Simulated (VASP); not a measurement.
# Ir (P6_3/mmc) in VASP: a series of runs

Runs on Ir. Level: PBE. Tasks: single point.

All numbers are computed with VASP 6.6.1; they aren't measurements. Logs are shortened: lines on timing, memory, paths and dates and some standing lists are left out, and cuts for length are marked.

## Step 1: The cell of the first run

The structure is hexagonal, space group P6_3/mmc (No. 194). Conventional cell: a = 2.748 Å, b = 2.748 Å, c = 4.453 Å, α = 90.00°, β = 90.00°, γ = 120.00°. Within 3.6 Å of Ir (site symmetry -6m2) lie 12 Ir at 2.73 to 2.75 Å.

This isn't the form of Ir at room conditions, which is fcc.

## Step 2: Single point, PBE

Contents of INCAR:

```
PREC = Accurate
ENCUT = 520
EDIFF = 1E-6
ISMEAR = 0
SIGMA = 0.1
LREAL = F
LASPH = T
NELM = 80
ALGO = Fast
ISIF = 2
LWAVE = F
LCHARG = F
GGA = PE
NBANDS = 16
```

Contents of KPOINTS:

```
regular mesh
0
Gamma
  18 18 10
```

Contents of POSCAR:

```
Ir
1.0
    2.7480994111      0.0000000000      0.0000000000
   -1.3740497055      2.3799239021      0.0000000000
    0.0000000000      0.0000000000      4.4531084143
Ir
2
Direct
    0.6666666667      0.3333333333      0.2500000000
    0.3333333333      0.6666666667      0.7500000000
```

Potentials or basis: VASP PAW PBE potentials, release 64 (Ir).

Run with:

```
> cat potpaw_PBE.64/Ir/POTCAR > POTCAR
> mpirun -np 1 vasp_std > vasp.out
```

OUTCAR:

```text
PREC = Accurate
   ENCUT = 520
   EDIFF = 1E-6
   ISMEAR = 0
   LREAL = F
   LASPH = T
   NELM = 80
   ISIF = 2
   GGA = PE

 ion  position               nearest neighbor table
   1  0.667  0.333  0.250-   2 2.73   2 2.73   2 2.73   2 2.73   2 2.73   2 2.73
   2  0.333  0.667  0.750-   1 2.73   1 2.73   1 2.73   1 2.73   1 2.73   1 2.73

  LATTYP: Found a hexagonal cell.
 ALAT       =     2.7480994111
 C/A-ratio  =     1.6204320689

  Lattice vectors:

 A1 = (   2.7480994111,   0.0000000000,   0.0000000000)
 A2 = (  -1.3740497055,   2.3799239021,   0.0000000000)
 A3 = (   0.0000000000,   0.0000000000,   4.4531084143)

Analysis of symmetry for initial positions (statically):
=====================================================================
 Subroutine PRICEL returns:
 Original cell was already a primitive cell.

 Routine SETGRP: Setting up the symmetry group for a
 hexagonal supercell.

 Subroutine GETGRP returns: Found 24 space group operations
 (whereof 12 operations were pure point group operations)
 out of a pool of 24 trial point group operations.

The static configuration has the point symmetry D_3d.
 The point group associated with its full space group is D_6h.

Analysis of symmetry for dynamics (positions and initial velocities):
=====================================================================
 Subroutine PRICEL returns:
 Original cell was already a primitive cell.

 Routine SETGRP: Setting up the symmetry group for a
 hexagonal supercell.

 Subroutine GETGRP returns: Found 24 space group operations
 (whereof 12 operations were pure point group operations)
 out of a pool of 24 trial point group operations.

The dynamic configuration has the point symmetry D_3d.
 The point group associated with its full space group is D_6h.

 Subroutine INISYM returns: Found 24 space group operations
 (whereof 12 operations are pure point group operations),
 and found     1 'primitive' translations

----------------------------------------------------------------------------------------

                                     Primitive cell

  volume of cell :      29.1245

  direct lattice vectors                    reciprocal lattice vectors
     2.748099411  0.000000000  0.000000000     0.363887855  0.210090751  0.000000000
    -1.374049706  2.379923902  0.000000000     0.000000000  0.420181502  0.000000000
     0.000000000  0.000000000  4.453108414     0.000000000  0.000000000  0.224562240

  length of vectors
     2.748099411  2.748099411  4.453108414     0.420181502  0.420181502  0.224562240

  position of ions in fractional coordinates (direct lattice)
     0.666666667  0.333333333  0.250000000
     0.333333333  0.666666667  0.750000000

  ion indices of the primitive-cell ions
   primitive index   ion index
                 1           1
                 2           2

----------------------------------------------------------------------------------------

 KPOINTS: regular mesh

Automatic generation of k-mesh.
 Grid dimensions read from file:
 generate k-points for:   18   18   10

 Generating k-lattice:

  Cartesian coordinates                     Fractional coordinates (reciprocal lattice)
     0.020215992  0.011671708  0.000000000     0.055555556  0.000000000  0.000000000
     0.000000000  0.023343417  0.000000000     0.000000000  0.055555556  0.000000000
     0.000000000  0.000000000  0.022456224     0.000000000  0.000000000  0.100000000

  Length of vectors
     0.023343417  0.023343417  0.022456224

  Shift w.r.t. Gamma in fractional coordinates (k-lattice)
     0.000000000  0.000000000  0.000000000

 Subroutine IBZKPT returns following result:
 ===========================================

 Found    222 irreducible k-points:

 Following reciprocal coordinates:
            Coordinates               Weight
  0.000000  0.000000  0.000000      1.000000
  0.055556 -0.000000  0.000000      6.000000
  0.111111 -0.000000  0.000000      6.000000
  0.166667  0.000000  0.000000      6.000000
  0.222222 -0.000000  0.000000      6.000000
  0.277778  0.000000  0.000000      6.000000
[... 16 lines left out ...]
  0.333333  0.111111  0.000000     12.000000
  0.388889  0.111111  0.000000     12.000000
 [... further k-points ...]
   k-points           NKPTS =    222   k-points in BZ     NKDIM =    222   number of bands    NBANDS=     16
   number of dos      NEDOS =    301   number of ions     NIONS =      2
   total plane-waves  NPLWV =  14400
   dimension x,y,z NGX =    20 NGY =   20 NGZ =   36
   dimension x,y,z NGXF=    40 NGYF=   40 NGZF=   72
   ions per type =               2
   NGX,Y,Z   is equivalent  to a cutoff of  12.10, 12.10, 13.44 a.u.
   NGXF,Y,Z  is equivalent  to a cutoff of  24.20, 24.20, 26.88 a.u.
 SYSTEM =  unknown system
   PREC   = accura    normal or accurate (medium, high low for compatibility)
   ISTART =      0    job   : 0-new  1-cont  2-samecut
   ICHARG =      2    charge: 1-file 2-atom 10-const
   ISPIN  =      1    spin polarized calculation?
   LNONCOLLINEAR =      F non collinear calculations
   LSORBIT =      F    spin-orbit coupling
   LASPH  =      T    aspherical Exc in radial PAW
   ENCUT  =  520.0 eV  38.22 Ry    6.18 a.u.   5.11  5.11  8.28*2*pi/ulx,y,z
   NELM   =     80;   NELMIN=  2; NELMDL= -5     # of ELM steps
   EDIFF  = 0.1E-05   stopping-criterion for ELM
   LREAL  =      F    real-space projection
   EDIFFG = 0.1E-04   stopping-criterion for IOM
   NSW    =      0    number of steps for IOM
   IBRION =     -1    ionic relax: 0-MD 1-quasi-New 2-CG
   NFREE  =      0    steps in history (QN), initial steepest desc. (CG)
   ISIF   =      2    stress and relaxation
   ISYM   =      2    0-nonsym 1-usesym 2-fastsym
   POTIM  = 0.5000    time-step for ionic-motion
   TEBEG  =    0.0;   TEEND  =   0.0 temperature during run
   PSTRESS=    0.0 pullay stress
   NELECT =      18.0000    total number of electrons
   NUPDOWN=      -1.0000    fix difference up-down
   EMIN   =  10.00;   EMAX   =-10.00  energy-range for DOS
   EFERMI =   0.00;   METHOD = LEGACY
   ISMEAR =     0;   SIGMA  =   0.10  broadening in eV -4-tet -1-fermi 0-gaus
   EFERMI_NEDOS =   21; number of points for ismear=-14 and -15
   IALGO  =     68    algorithm
   IMIX   =      4    mixing-type and parameters
     AMIX     =   0.40;   BMIX     =  1.00
     AMIX_MAG =   1.60;   BMIX_MAG =  1.00
  volume/ion in A,a.u.               =      14.56        98.27
  Fermi-wavevector in a.u.,A,eV,Ry     =   1.394481  2.635188 26.457597  1.944579
  Thomas-Fermi vector in A             =   2.518026
   LORBIT       =      0    0 simple, 1 ext, 2 COOP (PROOUT), +10 PAW based schemes
   GGA     = PE    functional components
   LHFCALC =     F    Hartree Fock is set to
   AEXX    =    0.0000 exact exchange contribution
   IVDW    =     0    specifies the selected vdW correction
   LEPSILON=     F    determine dielectric tensor
   LRPA    =     F    only Hartree local field effects (RPA)
 non-spin polarized calculation
 RMM-DIIS sequential band-by-band and
 Gauss-broadening in eV      SIGMA  =   0.10
  energy-cutoff  :      520.00
  volume of cell :       29.12
 maximum number of plane-waves:       798
   NGX = 11   NGY = 11   NGZ = 17

 number of electron      18.0000000 magnetization

 Free energy of the ion-electron system (eV)
  ---------------------------------------------------
  ext. energy  EPLUGINS =         0.00000000
  ---------------------------------------------------
  free energy    TOTEN  =       -17.55868364 eV

  energy without entropy =      -17.54808486  energy(sigma->0) =      -17.55338425

 E-fermi :  10.0350     XC(G=0): -13.8160

 val. band max:       10.0303542393   @ k =   0.3889   0.0000   0.0000
 cond. band min:      10.0458958081   @ k =   0.3333  -0.0000   0.4000
 fundamental gap:      0.0155415687
 Fermi energy:        10.0350315887

 k-point     1 :       0.0000    0.0000    0.0000
  band No.  band energies     occupation
      1      -0.8995      2.00000
      2       2.1372      2.00000
      3       6.2471      2.00000
      4       6.3416      2.00000
      5       6.3416      2.00000
      6       6.9724      2.00000
[... 8 lines left out ...]
     15      26.4616      0.00000
     16      27.4593      0.00000

 k-point     2 :       0.0556   -0.0000    0.0000
  band No.  band energies     occupation
      1      -0.7817      2.00000
      2       2.2423      2.00000
      3       6.0193      2.00000
      4       6.4395      2.00000
      5       6.5448      2.00000
      6       6.9081      2.00000
[... 8 lines left out ...]
     15      26.6169      0.00000
     16      27.6419      0.00000

 k-point     3 :       0.1111   -0.0000    0.0000
  band No.  band energies     occupation
      1      -0.4375      2.00000
      2       2.5376      2.00000
      3       5.7056      2.00000
      4       6.6731      2.00000
      5       6.7292      2.00000
      6       6.8837      2.00000
[... 8 lines left out ...]
     15      27.0285      0.00000
     16      27.9619      0.00000

 k-point     4 :       0.1667    0.0000    0.0000
  band No.  band energies     occupation
      1       0.1040      2.00000
      2       2.9475      2.00000
      3       5.3990      2.00000
      4       6.2230      2.00000
      5       6.4511      2.00000
      6       7.1945      2.00000
[... 8 lines left out ...]
     15      27.2879      0.00000
     16      27.6346      0.00000
[... 324 lines left out ...]
 k-point    22 :       0.2778    0.1111    0.0000
  band No.  band energies     occupation
      1       2.4716      2.00000
      2       3.5213      2.00000
      3       4.1079      2.00000
      4       5.2514      2.00000
      5       6.0718      2.00000
      6       6.5396      2.00000
[... 8 lines left out ...]
     15      22.0214      0.00000
     16      25.0809      0.00000

 k-point    23 :       0.3333    0.1111    0.0000
  band No.  band energies     occupation
      1       2.8940      2.00000
      2       3.3080      2.00000
      3       3.7315      2.00000
      4       5.6777      2.00000
      5       5.9836      2.00000
      6       6.7767      2.00000
[... 8 lines left out ...]
     15      20.8030      0.00000
     16      24.5601      0.00000

 k-point    24 :       0.3889    0.1111    0.0000
  band No.  band energies     occupation
      1       3.0732      2.00000
      2       3.1683      2.00000
      3       3.5012      2.00000
      4       5.9537      2.00000
      5       6.1126      2.00000
      6       6.5921      2.00000
[... 8 lines left out ...]
     15      20.3930      0.00000
     16      23.0876      0.00000

 [... further k-points ...]

------------------------ aborting loop because EDIFF is reached ----------------------------------------

  FORCE on cell =-STRESS in cart. coord.  units (eV):
  Direction    XX          YY          ZZ          XY          YZ          ZX
  --------------------------------------------------------------------------------------
  -------------------------------------------------------------------------------------
  Total        0.0870405      0.0870405      0.0921480      0.0000000     -0.0000000      0.0000000
  in kB        4.7882074      4.7882074      5.0691789      0.0000000     -0.0000000      0.0000000
  external PRESSURE =       4.8818646 kB  Pullay stress =       0.0000000 kB

 VOLUME and BASIS-vectors are now :
 -----------------------------------------------------------------------------
  energy-cutoff  :      520.00
  volume of cell :       29.12
      direct lattice vectors                 reciprocal lattice vectors
     2.748099411  0.000000000  0.000000000     0.363887855  0.210090751  0.000000000
    -1.374049706  2.379923902  0.000000000     0.000000000  0.420181502  0.000000000
     0.000000000  0.000000000  4.453108414     0.000000000  0.000000000  0.224562240

 POSITION                                       TOTAL-FORCE (eV/Angst)
 -----------------------------------------------------------------------------------
      1.37405      0.79331      1.11328        -0.000000      0.000000      0.000000
     -0.00000      1.58662      3.33983         0.000000     -0.000000      0.000000
 -----------------------------------------------------------------------------------
    total drift:                               -0.000000      0.000000     -0.000000

  FREE ENERGIE OF THE ION-ELECTRON SYSTEM (eV)
  ---------------------------------------------------
  free  energy   TOTEN  =       -17.5586836424 eV

  energy  without entropy=      -17.5480848615  energy(sigma->0) =      -17.55338425
```

Run time: 78 s. Hardware: 1 thread of Intel Xeon Platinum 8488C (Sapphire Rapids), shared host; peak memory 0.21 GiB.

What came out:

- Free energy: -17.5587 eV
- Pressure: 0.5 GPa
- Band gap on the k mesh: zero (bands 9 and 10 overlap by 3.18 eV)

Caveat: spin-orbit coupling is left out, which moves the levels of the heavy elements.

## Step 3: Single point, PBE

Contents of INCAR:

```
SYSTEM = Ir
PREC = Accurate
ENCUT = 520
EDIFF = 1E-6
ISMEAR = 0
SIGMA = 0.1
LREAL = .FALSE.
LASPH = .TRUE.
NELM = 100
ALGO = Fast
ISIF = 2
LWAVE = .FALSE.
LCHARG = .TRUE.
GGA = PE
LELF = .TRUE.
LVHAR = .TRUE.
NBANDS = 36
```

Contents of KPOINTS:

```
regular mesh
0
G
  8 9 9
  0 0 0
```

Contents of POSCAR:

```
Ir
1.0
    0.0000000000      0.0000000000     -4.4559976268
   -4.1211324624     -2.3793369365      0.0000000000
    0.0000000000      4.7586738730      0.0000000000
Ir
6
Direct
    0.7500000000      0.3333333333      0.3333333333
    0.7500000000      0.6666666667      0.0000000000
    0.7500000000      0.0000000000      0.6666666667
    0.2500000000      0.6666666667      0.6666666667
    0.2500000000      0.0000000000      0.3333333333
    0.2500000000      0.3333333333      1.0000000000
```

Potentials or basis: VASP PAW PBE potentials, release 64 (Ir).

Run with:

```
> cat potpaw_PBE.64/Ir/POTCAR > POTCAR
> mpirun -np 1 vasp_std > vasp.out
```

Run time: 2.5 min. Hardware: 1 thread of Intel Xeon Platinum 8488C (Sapphire Rapids), shared host; peak memory 0.29 GiB.

Results (log left out):

```yaml
Free_energy: -52.6598 eV
Pressure: 0.5 GPa
Band_gap_on_the_k_mesh: zero (bands 27 and 28 overlap by 1.01 eV)
```

Levels at points of the mesh, in eV from the Fermi level:
```tsv
k point	band 23	band 24	band 25	band 26	band 27	band 28	band 29	band 30	band 31	band 32
(0.00, 0.00, 0.00)	-2.29	-0.75	-0.05	-0.05	-0.05	-0.05	0.25	0.25	0.29	0.29
(0.50, 0.00, 0.00)	-2.31	-2.31	-0.47	-0.47	-0.47	-0.47	0.29	0.29	0.29	0.29
```

Caveat: spin-orbit coupling is left out, which moves the levels of the heavy elements.

The gap in the log of VASP goes by the Fermi energy; the results here count the filled bands.